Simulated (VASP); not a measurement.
# YN: single point with PBEsol

YN:

```
CELL_PARAMETERS angstrom
0.00000 2.43850 2.43850
2.43850 0.00000 2.43850
2.43850 2.43850 0.00000
ATOMIC_POSITIONS crystal
Y 0.00000 0.00000 0.00000
N 0.50000 0.50000 0.50000
```

| Item | Value |
| --- | --- |
| Program | VASP 6.6.1 |
| Task | single point |
| Functional | PBEsol |
| Potentials or basis | VASP PAW PBE potentials, release 64 (Y_sv, N) |
| Cutoff | 600 eV |
| k mesh | 6 × 6 × 6 |
| Occupations | fermi-dirac, width 0.05 eV |
| Spin | no spin polarisation |

The pressure is -2.2 GPa. The band gap on the k mesh is 0.09 eV, indirect (least direct gap 0.47 eV).

Levels at points of the mesh, in eV from the valence-band top:
```
           k point  band 5  band 6  band 7  band 8  band 9  band 10  band 11  band 12
(0.00, 0.00, 0.00)  -12.89    0.00    0.00    0.00    3.10     3.10     3.10     4.14
(0.50, 0.00, 0.00)  -11.04   -4.16   -2.29   -2.29    5.72     6.41     6.41     6.67
(0.50, 0.50, 0.00)  -12.44   -1.50   -0.39   -0.39    0.09     6.90     7.30     7.99
```

Wall time 37 s on 1 thread of Intel Xeon 8259CL, with other jobs on the host, peak memory 0.17 GiB.

Caveat: the PAW data sets were made with another functional, which shifts forces and pressure a little. A k mesh can miss the band edges.
